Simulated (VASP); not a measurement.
Os:

```
Os
1.0
     2.73410    0.00000    0.00000
    -1.36705    2.36780    0.00000
     0.00000    0.00000    4.31970
Os
2
Cartesian
  0.0000 1.5785 1.0799
  1.3671 0.7893 3.2398
```

```yaml
Program: VASP 6.6.1
Task: relaxation of volume and atoms at fixed shape
Functional: LDA
Potentials_or_basis: VASP PAW LDA potentials, release 64 (Os)
Cutoff: 600 eV
k_mesh: 9 × 9 × 5
Occupations: fermi-dirac, width 0.1 eV
Spin: no spin polarisation
```

At the start: pressure -7.9 GPa; volume 13.98 Å³/atom.

Question: How do energy, volume and symmetry change on relaxing?

Answer: Over 4 steps the energy falls by 6.4 meV/atom and the volume is 13.73 Å³/atom (-1.8 %); space group P6_3/mmc (No. 194, to 0.1 Å) before and after.

The path:
```csv
step,energy change (eV),largest force (eV/Å),pressure (GPa),volume (Å³)
1,0.0000,0.0000,-7.93,27.96
2,0.2829,0.0000,46.57,25.25
3,-0.0127,0.0000,-0.34,27.48
4,-0.0127,0.0000,-0.04,27.46
```

Final structure:
```
Os
1.0
     2.71762    0.00000    0.00000
    -1.35881    2.35353    0.00000
     0.00000    0.00000    4.29366
Os
2
Cartesian
  0.0000 1.5690 1.0734
  1.3588 0.7845 3.2202
```

The LDA cell relaxation behind this (2 atoms in its input) took 49 s of wall time on one MPI rank of Intel Xeon 8481C. The command was `mpirun -np 1 vasp_std > vasp.out`. The host was shared with other jobs.
